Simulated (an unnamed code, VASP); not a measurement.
**WC: VASP beside the unnamed code**

INCAR

```
PREC = Accurate
ENCUT = 520
EDIFF = 1E-7
ISMEAR = 0
SIGMA = 0.15
LREAL = F
LASPH = T
NELM = 60
ALGO = Normal
ISIF = 2
LWAVE = F
LCHARG = T
GGA = PE
LELF = T
LVHAR = T
NBANDS = 26
```

The input KPOINTS:

```
Automatic mesh
0
Gamma
  12 12 8
```

The input POSCAR:

```
WC
1.0
    0.0000000000      0.0000000000      2.8470758828
    2.9217716515      0.0000000000      0.0000000000
    0.0000000000      5.0606569486      0.0000000000
W C
2 2
Direct
    0.0234163410      0.5076887908      0.4859567187
    0.0234163410      0.0076887908     -0.0140432813
    0.4765836590      0.4923112092      0.1807099480
    0.4765836590     -0.0076887908      0.6807099480
```

Input for the unnamed code:

```yaml
crystal:
  lattice:
    - [0.0, 0.0, 2.8470758828]
    - [2.9217716515, 0.0, 0.0]
    - [0.0, 5.0606569486, 0.0]
  atoms:
    - { symbol: W, position: [0.023416341, 0.5076887908, 0.4859567187] }
    - { symbol: W, position: [0.023416341, 0.0076887908, -0.0140432813] }
    - { symbol: C, position: [0.476583659, 0.4923112092, 0.180709948] }
    - { symbol: C, position: [0.476583659, -0.0076887908, 0.680709948] }
basis:
  ecutwfc: 420
kpoints:
  mp_grid: { grid: [12, 12, 8] }
hamiltonian:
  xc: pbe
scf:
  occupations: { method: gaussian, width: 0.15 }
output:
  forces: true
  stress: true
  eigenvalues: true
```

Change from the starting cell: all C atoms moved 0.2 Å in one direction.

Alike in both runs: task single point; functional PBE; k mesh 12 × 12 × 8; occupations gaussian, width 0.15 eV; no spin polarisation.

|  | VASP | unnamed code |
| --- | --- | --- |
| version | VASP 6.6.1 | unnamed code |
| potentials or method | VASP PAW PBE potentials, release 64 (W_sv, C) | scalar-relativistic, plane waves, PAW |
| plane-wave cutoff (eV) | 520 | 420 |
| valence electrons in the cell | 36 | 36 |

```tsv
	VASP	unnamed code	unnamed code less VASP
gap on the k mesh at the Fermi level (eV)	none	none	-
pressure (GPa)	8.5	7.4	-1.12
traceless stress, the component that is largest in VASP (GPa)	-8.46	-8.21	+0.251
rms of the force components (eV/Å)	1.854	1.840	-0.0132
```

Atom by atom the forces differ by 0.013 eV/Å (rms over components). A gap of «none» marks a metal or a gap that the smearing closes.

Neither program's run includes spin-orbit coupling.

Time and hardware:

- unnamed code: 17 s of wall time on 2 threads of an Arm Neoverse V2, started by `dft run input.yaml --threads 2 --pin off --max-ram 5120MiB --backend cpu --events-out ev --progress --plain --runs-dir out`.

Each time is that of a single run on a host shared with other jobs, which can slow it. A run may also have computed things that aren't shown. The unnamed code was a development build.
